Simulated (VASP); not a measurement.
Input of a VASP 6.6.1 run:

The input INCAR:

```
SYSTEM = Al6SiAs8
PREC = Accurate
ENCUT = 520
EDIFF = 1E-6
ISMEAR = 0
SIGMA = 0.02
LREAL = Auto
LASPH = .TRUE.
NELM = 150
ALGO = Normal
ISIF = 2
LWAVE = .FALSE.
LCHARG = .FALSE.
ISPIN = 2
MAGMOM = 0 0 0 0 0 0 0 0 0 0 0 0 0 0 0
LORBIT = 11
GGA = PE
NELECT = 63.0
NBANDS = 48
```

The input KPOINTS:

```
regular mesh
0
G
  2 2 2
  0 0 0
```

The input POSCAR:

```
Al6SiAs8
1.0
   -4.0023940000     -6.9323500000      0.0000000000
    6.0035910000     -3.4661750000      0.0000000000
    0.0000000000      0.0000000000      6.5778050000
Al Si As
6 1 8
Direct
    0.4837451385      0.3405039817      0.0240490559
    0.2414631823      0.8853046105     -0.0118498496
    0.0088259567      0.3532205902      0.0216687786
    0.0008363737      0.6247976415      0.5091809502
    0.7396461098      0.8651312443     -0.0086121434
    0.7420124434      0.1761974044      0.5024454206
    0.4983907035      0.8081121717      0.5180638526
    0.4589413678      0.3013326819      0.3975040306
    0.4886494421      0.6972201462      0.8633621702
    0.2714399572      0.7004828703      0.3249533849
    0.2443510310      0.2047669637      0.8343947563
    0.0182672122      0.2904381029      0.3936933369
   -0.0081379697      0.6889557665      0.8799018822
    0.7669960956      0.8283943012      0.3693241134
    0.7462577044      0.2028055140      0.8810341748
```

Potentials or basis: VASP PAW PBE potentials, release 64 (Al, Si, As).

The run is started by

```bash
$ cat potpaw_PBE.64/Al/POTCAR potpaw_PBE.64/Si/POTCAR potpaw_PBE.64/As/POTCAR > POTCAR
$ mpirun -np 1 vasp_std > vasp.out
```

(1) Predict the net moment.

(2) Estimate the largest force.

Results:

(1) 0.00 μB per cell.

(2) 0.294 eV/Å.

Caveat: the k points lie up to 0.48 Å⁻¹ apart; the cell carries a net charge on a neutralising background, which shifts energy and pressure; no moment was typed at the start, so none could form.

Run time: the PBE single point behind this (15 atoms in its input) took 6.9 min of wall time on one MPI rank of AMD EPYC 7R43 (Zen 3). The host was shared with other jobs.
